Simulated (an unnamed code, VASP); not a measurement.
# TaN in VASP and in the unnamed code

Contents of INCAR:

```
PREC = Accurate ; ENCUT = 520
EDIFF = 1E-6 ; ISMEAR = 0
SIGMA = 0.15 ; LREAL = False
LASPH = True ; NELM = 80
ALGO = Normal ; ISIF = 2
LWAVE = False ; LCHARG = True
GGA = PS ; LELF = True
LVHAR = True ; NBANDS = 15
```

The input KPOINTS:

```
regular mesh
0
Gamma
  18 18 18
```

The input POSCAR:

```
TaN
1.0
   -0.1093721820      2.1874436400      2.2165366404
    2.0780714580      0.0000000000      2.1071644584
    2.1874436400      2.1874436400     -0.1093721820
Ta N
1 1
Direct
    0.5000000000      0.5000000000      0.5000000000
    0.0000000000      0.0000000000      0.0000000000
```

Input for the unnamed code:

```yaml
crystal:
  lattice:
    - [-0.109372182, 2.18744364, 2.2165366404]
    - [2.078071458, 0.0, 2.1071644584]
    - [2.18744364, 2.18744364, -0.109372182]
  atoms:
    - { symbol: Ta, position: [0.5, 0.5, 0.5] }
    - { symbol: "N", position: [0.0, 0.0, 0.0] }
basis:
  ecutwfc: 520.0
kpoints:
  mp_grid: { grid: [18, 18, 18] }
hamiltonian:
  xc: pbesol
  pseudopotentials: { kind: paw, paw: { folder: soft_1 } }
scf:
  occupations: { method: gaussian, width: 0.15 }
output:
  forces: true
  stress: true
  eigenvalues: true
```

Change from the starting cell: engineering shear strain xz -0.1000, normal strain along z +0.0133.

Alike in both runs: task single point; functional PBEsol; k mesh 18 × 18 × 18; occupations gaussian, width 0.15 eV; no spin polarisation.

```csv
,VASP,unnamed code
version,VASP 6.6.1,unnamed code
potentials or method,"VASP PAW PBE potentials, release 64 (Ta_pv, N)","scalar-relativistic, plane waves, PAW"
plane-wave cutoff (eV),520,520
valence electrons in the cell,16,18
```

```tsv
	VASP	unnamed code	unnamed code less VASP
gap on the k mesh at the Fermi level (eV)	none	none	-
pressure (GPa)	-2.1	-3.3	-1.18
traceless stress, the component that is largest in VASP (GPa)	5.64	5.75	+0.109
```

VASP's potentials were made for PBE, not for PBEsol, and the unnamed code warns of the same on its side. A gap of «none» marks a metal or a gap that the smearing closes. With one functional, cell and mesh, what is left measures potentials, basis and numerics. VASP's potentials hold 16 valence electrons a cell and the unnamed code's 18, so a difference there can come from the potentials and not from the codes.

Spin-orbit coupling is off throughout.

How long it took:

|  | VASP | unnamed code |
| --- | --- | --- |
| wall time | not given | 15 s |
| run on | 1 core | 1 thread |
| processor | Intel Xeon Platinum 8488C (Sapphire Rapids) | AMD EPYC 9R45 (Zen 5) |
| launch command | `mpirun -np 1 vasp_std > vasp.out` | `dft run input.yaml --threads 1 --pin off --max-ram 2048MiB --backend cpu --events-out ev --progress --plain --runs-dir out` |

Each time is that of a single run on a host shared with other jobs, which can slow it. A run may also have computed things that aren't shown. The unnamed code was a development build. These times show the scale of the cost.
